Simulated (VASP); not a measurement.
Sn, 2 atoms in the cell. It takes space group I4_1/amd (No. 141, tetragonal). The conventional cell has a = 5.832 Å, b = 5.832 Å, c = 3.148 Å, α = 90.00°, β = 90.00°, γ = 90.00°. Within 4.0 Å of Sn (site symmetry -4m2) lie 10 Sn at 3.02 to 3.75 Å. 

```yaml
Program: VASP 6.6.1
Task: single point
Functional: PBEsol
Potentials_or_basis: VASP PAW PBE potentials, release 64 (Sn_d)
Cutoff: 500 eV
k_mesh: 6 × 6 × 6, shifted
Occupations: methfessel-paxton, width 0.1 eV
Spin: no spin polarisation
Dipole_correction: no
Further_INCAR_settings: ALGO = Normal; EDIFF = 1e-06; NBANDS = 21
```

Potentials or basis: VASP PAW PBE potentials, release 64 (Sn_d).

Run with:

```sh
$ cat potpaw_PBE.64/Sn_d/POTCAR > POTCAR
$ mpirun -np 1 vasp_std > vasp.out
```

Hardware: 1 thread of Intel Xeon 8481C, with other jobs on the host.

Q: Estimate the wall time of this run.

A: Run time: 12 s on 1 thread of Intel Xeon 8481C, on a shared host, peak memory 0.18 GiB. Counts: scf iterations 10, k points 28.
